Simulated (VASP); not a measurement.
Input of a VASP 6.6.1 run:

File INCAR:

```
PREC = Accurate ; ENCUT = 500
EDIFF = 1E-6 ; ISMEAR = 0
SIGMA = 0.05 ; LREAL = False
LASPH = True ; NELM = 120
ALGO = Normal ; ISIF = 2
LWAVE = False ; LCHARG = False
GGA = PS ; IVDW = 12
NBANDS = 33 ; GGA_COMPAT = False
```

The input KPOINTS:

```
Automatic mesh
0
Gamma
  9 9 3
```

File POSCAR:

```
ZrS2
1.0
   -3.6273863795      0.0000000000      0.0000000000
   -1.8136931898     -3.1414087540      0.0000000000
   -3.1737817128     -1.8323837262     11.7615759980
Zr S
2 4
Direct
   -0.1458250000     -0.1458250000      0.2500000000
   -0.4374750000     -0.4374750000      0.7500000000
   -0.1762040099     -0.1762040099      0.8735425051
    0.1154459901      0.1154459901      0.3735425051
    0.5929040099      0.5929040099      0.1264574949
    0.3012540099      0.3012540099      0.6264574949
```

Potentials or basis: VASP PAW PBE potentials, release 64 (Zr_sv, S).

The run is started by

```sh
$ cat potpaw_PBE.64/Zr_sv/POTCAR potpaw_PBE.64/S/POTCAR > POTCAR
$ mpirun -np 1 vasp_std > vasp.out
```

**Question.** What does it give for the pressure?

**Answer.** -2.0 GPa.

**Question.** Predict the band gap on the k mesh.

**Answer.** 0.51 eV (least direct gap 1.30 eV).

**Question.** Estimate the dispersion energy per atom.

**Answer.** -0.322 eV.

Forces on the atoms (eV/Å):
```
Zr  -0.001 -0.001  0.011
Zr   0.001  0.001 -0.011
S   -0.035 -0.020 -0.236
S    0.010  0.006  0.035
S    0.035  0.020  0.236
S   -0.010 -0.006 -0.035
```

Caveat: semilocal functionals underestimate gaps, and a narrow one can read as zero; the PAW data sets were made with another functional, which shifts forces and pressure a little. A k mesh can miss the band edges.

The PBEsol+D3(BJ) single point behind this (6 atoms in its input) took 7.6 min (wall time) on one MPI rank of virtual AMD Turin. The host was shared with other jobs, which can slow a run.
